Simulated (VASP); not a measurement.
# BN (P6_3mc) in VASP: single point with PBE

Aim: the single point of BN with PBE.

All numbers are computed with VASP 6.6.1; they aren't measurements. Logs are shortened: lines on timing, memory, paths and dates and some standing lists are left out, and cuts for length are marked.

**1. The cell of the first run**

The structure is hexagonal, space group P6_3mc (No. 186). The conventional cell has a = 2.555 Å, b = 2.555 Å, c = 4.225 Å, α = 90.00°, β = 90.00°, γ = 120.00°. B (site symmetry 3m) has 4 N at 1.57 to 1.58 Å within 2.1 Å. N (site symmetry 3m) has 4 B at 1.57 to 1.58 Å within 2.1 Å.

**2. Single point, PBE**

INCAR reads:

```
ALGO     = Normal         # electronic algorithm
EDIFF    = 1E-6           # SCF threshold, eV
ENCUT    = 520            # plane-wave cutoff, eV
GGA      = PE             # functional
ISIF     = 2              # what is computed and relaxed
ISMEAR   = 0              # smearing method
LASPH    = True           # aspherical terms in the spheres
LCHARG   = False          # write CHGCAR
LREAL    = False          # projectors in reciprocal space
LWAVE    = False          # write WAVECAR
NBANDS   = 26             # bands
NELM     = 80             # most SCF steps
PREC     = Accurate       # precision mode
SIGMA    = 0.05           # smearing width, eV
```

KPOINTS reads:

```
k-points
0
Gamma
  10 10 10
```

POSCAR reads:

```
BN
1.0
   -2.5545254971      0.0000007413      0.0000007735
   -0.0000012841      4.4245450285     -0.0000014749
    1.2772646698     -2.2122714768     -4.2245622320
B N
4 4
Direct
    0.0000942765      0.6667608172      0.0001885537
    0.5000947040      0.1667608701      0.0001884456
    0.7500946472      0.0834276110      0.5001883494
    0.2500934699      0.5834276412      0.5001884019
    0.1874047743      0.8540729564      0.3748116940
    0.6874055555      0.3540726505      0.3748114658
    0.9374061761      0.2707387628      0.8748114314
    0.4374063965      0.7707386907      0.8748116582
```

Potentials or basis: VASP PAW PBE potentials, release 64 (B, N).

The run is started by

```bash
$ cat potpaw_PBE.64/B/POTCAR potpaw_PBE.64/N/POTCAR > POTCAR
$ mpirun -np 1 vasp_std > vasp.out
```

OUTCAR:

```text
EDIFF = 1E-6
   ENCUT = 520
   GGA = PE
   ISIF = 2
   ISMEAR = 0
   LASPH = True
   LREAL = False
   NELM = 80
   PREC = Accurate

 ion  position               nearest neighbor table
   1  0.000  0.667  0.000-   7 1.57   8 1.57   8 1.57   5 1.58
   2  0.500  0.167  0.000-   8 1.57   7 1.57   7 1.57   6 1.58
   3  0.750  0.083  0.500-   6 1.57   5 1.57   5 1.57   7 1.58
   4  0.250  0.583  0.500-   5 1.57   6 1.57   6 1.57   8 1.58
   5  0.187  0.854  0.375-   4 1.57   3 1.57   3 1.57   1 1.58
   6  0.687  0.354  0.375-   3 1.57   4 1.57   4 1.57   2 1.58
   7  0.937  0.271  0.875-   1 1.57   2 1.57   2 1.57   3 1.58
   8  0.437  0.771  0.875-   2 1.57   1 1.57   1 1.57   4 1.58

  LATTYP: Found a body centered orthorhombic cell.
 ALAT       =     2.5545254971
 B/A-ratio  =     1.7320418346
 C/A-ratio  =     3.3075125596

  Lattice vectors:

 A1 = (  -1.2772646698,   2.2122714768,   4.2245622320)
 A2 = (   1.2772621114,  -2.2122742930,   4.2245629334)
 A3 = (   1.2772633857,   2.2122735517,  -4.2245637069)

Analysis of symmetry for initial positions (statically):
=====================================================================
 Subroutine PRICEL returns following result:

  LATTYP: Found a hexagonal cell.
 ALAT       =     2.5545276812
 C/A-ratio  =     1.6537548658

  Lattice vectors:

 A1 = (   2.5545276812,  -0.0000012094,  -0.0000007735)
 A2 = (  -1.2772631986,  -2.2122719095,   0.0000011242)
 A3 = (   0.0000001871,   0.0000016422,  -4.2245625827)

   2 primitive cells build up your supercell.

 Routine SETGRP: Setting up the symmetry group for a
 body centered orthorhombic supercell.

 Subroutine GETGRP returns: Found  4 space group operations
 (whereof  2 operations were pure point group operations)
 out of a pool of  8 trial point group operations.

The static configuration has the point symmetry C_1h.
 The point group associated with its full space group is C_2v.

Analysis of symmetry for dynamics (positions and initial velocities):
=====================================================================
 Subroutine PRICEL returns following result:

  LATTYP: Found a hexagonal cell.
 ALAT       =     2.5545276812
 C/A-ratio  =     1.6537548658

  Lattice vectors:

 A1 = (   2.5545276812,  -0.0000012094,  -0.0000007735)
 A2 = (  -1.2772631986,  -2.2122719095,   0.0000011242)
 A3 = (   0.0000001871,   0.0000016422,  -4.2245625827)

   2 primitive cells build up your supercell.

 Routine SETGRP: Setting up the symmetry group for a
 body centered orthorhombic supercell.

 Subroutine GETGRP returns: Found  4 space group operations
 (whereof  2 operations were pure point group operations)
 out of a pool of  8 trial point group operations.

The dynamic configuration has the point symmetry C_1h.
 The point group associated with its full space group is C_2v.

 Subroutine INISYM returns: Found  4 space group operations
 (whereof  2 operations are pure point group operations),
 and found     2 'primitive' translations

----------------------------------------------------------------------------------------

                                     Primitive cell

  volume of cell :      23.8743

  direct lattice vectors                    reciprocal lattice vectors
     2.554527681 -0.000001209 -0.000000774     0.391461691 -0.226011825 -0.000000071
    -1.277263199 -2.212271910  0.000001124    -0.000000214 -0.452023878 -0.000000176
     0.000000187  0.000001642 -4.224562583    -0.000000072 -0.000000079 -0.236710897

  length of vectors
     2.554527681  2.554515273  4.224562583     0.452021682  0.452023878  0.236710897

  position of ions in fractional coordinates (direct lattice)
     0.333333460  0.666666919  0.000188554
     0.666667531  0.333333172  0.500188402
     0.333334143  0.666665821  0.374811694
     0.666667393  0.333334104  0.874811431

  ion indices of the primitive-cell ions
   primitive index   ion index
                 1           1
                 2           4
                 3           5
                 4           7

----------------------------------------------------------------------------------------

 KPOINTS: k-points

Automatic generation of k-mesh.
 Grid dimensions read from file:
 generate k-points for:   10   10   10

 Generating k-lattice:

  Cartesian coordinates                     Fractional coordinates (reciprocal lattice)
    -0.039146217 -0.000000015 -0.011835557     0.100000000  0.000000000 -0.000000000
     0.000000003  0.022601190 -0.011835537    -0.000000000  0.100000000  0.000000000
    -0.000000007 -0.000000008 -0.023671090     0.000000000  0.000000000  0.100000000

  Length of vectors
     0.040896292  0.025512619  0.023671090

  Shift w.r.t. Gamma in fractional coordinates (k-lattice)
     0.000000000  0.000000000  0.000000000

 Subroutine IBZKPT returns following result:
 ===========================================

 Found    171 irreducible k-points:

 Following reciprocal coordinates:
            Coordinates               Weight
  0.000000  0.000000  0.000000      1.000000
  0.100000 -0.000000  0.000000      4.000000
  0.200000 -0.000000  0.000000      4.000000
  0.300000 -0.000000  0.000000      4.000000
  0.400000 -0.000000  0.000000      4.000000
  0.500000 -0.000000  0.000000      2.000000
[... 16 lines left out ...]
 -0.400000  0.200000  0.000000      8.000000
 -0.300000  0.200000 -0.000000      8.000000
 [... further k-points ...]
   k-points           NKPTS =    171   k-points in BZ     NKDIM =    171   number of bands    NBANDS=     26
   number of dos      NEDOS =    301   number of ions     NIONS =      8
   total plane-waves  NPLWV =  28800
   dimension x,y,z NGX =    20 NGY =   36 NGZ =   40
   dimension x,y,z NGXF=    40 NGYF=   72 NGZF=   80
   ions per type =               4   4
   NGX,Y,Z   is equivalent  to a cutoff of  13.02, 13.53, 13.47 a.u.
   NGXF,Y,Z  is equivalent  to a cutoff of  26.03, 27.05, 26.94 a.u.
 SYSTEM =  unknown system
   PREC   = accura    normal or accurate (medium, high low for compatibility)
   ISTART =      0    job   : 0-new  1-cont  2-samecut
   ICHARG =      2    charge: 1-file 2-atom 10-const
   ISPIN  =      1    spin polarized calculation?
   LNONCOLLINEAR =      F non collinear calculations
   LSORBIT =      F    spin-orbit coupling
   LASPH  =      T    aspherical Exc in radial PAW
   ENCUT  =  520.0 eV  38.22 Ry    6.18 a.u.   4.75  8.23  9.18*2*pi/ulx,y,z
   NELM   =     80;   NELMIN=  2; NELMDL= -5     # of ELM steps
   EDIFF  = 0.1E-05   stopping-criterion for ELM
   LREAL  =      F    real-space projection
   EDIFFG = 0.1E-04   stopping-criterion for IOM
   NSW    =      0    number of steps for IOM
   IBRION =     -1    ionic relax: 0-MD 1-quasi-New 2-CG
   NFREE  =      0    steps in history (QN), initial steepest desc. (CG)
   ISIF   =      2    stress and relaxation
   ISYM   =      2    0-nonsym 1-usesym 2-fastsym
   POTIM  = 0.5000    time-step for ionic-motion
   TEBEG  =    0.0;   TEEND  =   0.0 temperature during run
   PSTRESS=    0.0 pullay stress
   NELECT =      32.0000    total number of electrons
   NUPDOWN=      -1.0000    fix difference up-down
   EMIN   =  10.00;   EMAX   =-10.00  energy-range for DOS
   EFERMI =   0.00;   METHOD = LEGACY
   ISMEAR =     0;   SIGMA  =   0.05  broadening in eV -4-tet -1-fermi 0-gaus
   EFERMI_NEDOS =   21; number of points for ismear=-14 and -15
   IALGO  =     38    algorithm
   IMIX   =      4    mixing-type and parameters
     AMIX     =   0.40;   BMIX     =  1.00
     AMIX_MAG =   1.60;   BMIX_MAG =  1.00
  volume/ion in A,a.u.               =       5.97        40.28
  Fermi-wavevector in a.u.,A,eV,Ry     =   1.432643  2.707303 27.925491  2.052466
  Thomas-Fermi vector in A             =   2.552248
   LORBIT       =      0    0 simple, 1 ext, 2 COOP (PROOUT), +10 PAW based schemes
   GGA     = PE    functional components
   LHFCALC =     F    Hartree Fock is set to
   AEXX    =    0.0000 exact exchange contribution
   IVDW    =     0    specifies the selected vdW correction
   LEPSILON=     F    determine dielectric tensor
   LRPA    =     F    only Hartree local field effects (RPA)
 non-spin polarized calculation
 Gauss-broadening in eV      SIGMA  =   0.05
  energy-cutoff  :      520.00
  volume of cell :       47.75
 maximum number of plane-waves:      1312
   NGX =  9   NGY = 17   NGZ = 19

 number of electron      32.0000005 magnetization

 Free energy of the ion-electron system (eV)
  ---------------------------------------------------
  ext. energy  EPLUGINS =         0.00000000
  ---------------------------------------------------
  free energy    TOTEN  =       -69.66550543 eV

  energy without entropy =      -69.66550543  energy(sigma->0) =      -69.66550543

 E-fermi :   7.6734     XC(G=0): -12.7614

 val. band max:        7.4287954123   @ k =   0.0000   0.0000   0.0000
 cond. band min:      12.7579032310   @ k =   0.3000  -0.0000   0.3000
 fundamental gap:      5.3291078187
 Fermi energy:         7.6733528265

 k-point     1 :       0.0000    0.0000    0.0000
  band No.  band energies     occupation
      1     -12.8569      2.00000
      2      -8.7496      2.00000
      3      -8.0703      2.00000
      4      -8.0703      2.00000
      5      -3.3902      2.00000
      6      -2.5040      2.00000
[... 18 lines left out ...]
     25      18.0567      0.00000
     26      19.2534      0.00000

 k-point     2 :       0.1000   -0.0000    0.0000
  band No.  band energies     occupation
      1     -12.6802      2.00000
      2      -8.6825      2.00000
      3      -8.0812      2.00000
      4      -7.8721      2.00000
      5      -3.1470      2.00000
      6      -2.4727      2.00000
[... 18 lines left out ...]
     25      18.6099      0.00000
     26      19.2582      0.00000

 k-point     3 :       0.2000   -0.0000    0.0000
  band No.  band energies     occupation
      1     -12.1567      2.00000
      2      -8.4759      2.00000
      3      -7.9022      2.00000
      4      -7.5760      2.00000
      5      -2.4573      2.00000
      6      -2.0888      2.00000
[... 572 lines left out ...]
 k-point    23 :      -0.4000    0.2000    0.0000
  band No.  band energies     occupation
      1     -10.1754      2.00000
      2      -7.9022      2.00000
      3      -7.5761      2.00000
      4      -7.3463      2.00000
      5      -2.0888      2.00000
      6      -1.6140      2.00000
[... 18 lines left out ...]
     25      20.2572      0.00000
     26      20.3037      0.00000

 k-point    24 :      -0.3000    0.2000   -0.0000
  band No.  band energies     occupation
      1     -11.2220      2.00000
      2      -7.9743      2.00000
      3      -7.7235      2.00000
      4      -7.6950      2.00000
      5      -1.7396      2.00000
      6      -1.5016      2.00000
[... 18 lines left out ...]
     25      19.7431      0.00000
     26      20.7758      0.00000

 [... further k-points ...]
[... 5 lines left out ...]
  --------------------------------------------------------------------------------------
  -------------------------------------------------------------------------------------
  Total        0.0741665      0.0756787      0.0592454     -0.0000000     -0.0000000     -0.0000000
  in kB        2.4886161      2.5393546      1.9879475     -0.0000015     -0.0000015     -0.0000014
  external PRESSURE =       2.3386394 kB  Pullay stress =       0.0000000 kB

 VOLUME and BASIS-vectors are now :
 -----------------------------------------------------------------------------
  energy-cutoff  :      520.00
  volume of cell :       47.75
      direct lattice vectors                 reciprocal lattice vectors
    -2.554525497  0.000000741  0.000000773    -0.391462169 -0.000000153 -0.118355567
    -0.000001284  4.424545028 -0.000001475     0.000000030  0.226011899 -0.118355373
     1.277264670 -2.212271477 -4.224562232    -0.000000072 -0.000000079 -0.236710897

 POSITION                                       TOTAL-FORCE (eV/Angst)
 -----------------------------------------------------------------------------------
     -0.00000      2.94970     -0.00080         0.000000      0.000007     -0.002184
     -1.27726      0.73742     -0.00080         0.000000      0.000007     -0.002184
     -1.27726     -0.73742     -2.11308         0.000000     -0.000007     -0.002184
      0.00000      1.47485     -2.11308         0.000000     -0.000007     -0.002184
      0.00000      2.94970     -1.58342        -0.000000      0.000001      0.002184
     -1.27726      0.73743     -1.58341        -0.000000      0.000001      0.002184
     -1.27726     -0.73742     -3.69570        -0.000000     -0.000001      0.002184
     -0.00000      1.47485     -3.69570        -0.000000     -0.000001      0.002184
 -----------------------------------------------------------------------------------
    total drift:                               -0.002175      0.003450      0.000370

  FREE ENERGIE OF THE ION-ELECTRON SYSTEM (eV)
  ---------------------------------------------------
  free  energy   TOTEN  =       -69.6655054273 eV

  energy  without entropy=      -69.6655054273  energy(sigma->0) =      -69.66550543
```

Run time: 2.9 min. Hardware: 1 thread of AMD EPYC 7R13 (Zen 3), shared host; peak memory 0.25 GiB.

Results:

| Item | Value |
| --- | --- |
| Free energy | -69.6655 eV |
| Pressure | 0.2 GPa |
| Band gap on the k mesh | 5.33 eV |

Forces in eV/Å, atoms in the order of the input:
```
B    0.000  0.000 -0.002
B    0.000  0.000 -0.002
B    0.000  0.000 -0.002
B    0.000  0.000 -0.002
N    0.000  0.000  0.002
N    0.000  0.000  0.002
N    0.000  0.000  0.002
N    0.000  0.000  0.002
```

Levels at points of the mesh, in eV from the valence-band top:
```csv
k point,band 12,band 13,band 14,band 15,band 16,band 17,band 18,band 19,band 20,band 21
"(0.00, 0.00, 0.00)",-2.10,-2.10,-0.26,0.00,0.00,6.56,6.56,8.33,8.33,8.55
"(0.50, 0.00, 0.00)",-5.59,-4.65,-4.65,-2.92,-2.92,7.53,7.53,9.38,9.38,11.60
"(0.00, 0.50, 0.00)",-3.47,-2.05,-2.05,-1.63,-1.63,7.12,7.12,8.82,8.82,10.66
"(0.50, 0.50, 0.00)",-3.73,-3.73,-3.53,-3.53,-2.09,6.56,6.56,6.68,7.94,9.97
"(0.00, 0.00, 0.50)",-2.09,-1.16,-1.16,-1.16,-1.16,6.68,7.94,9.40,9.40,9.88
```

A k mesh can miss the band edges.
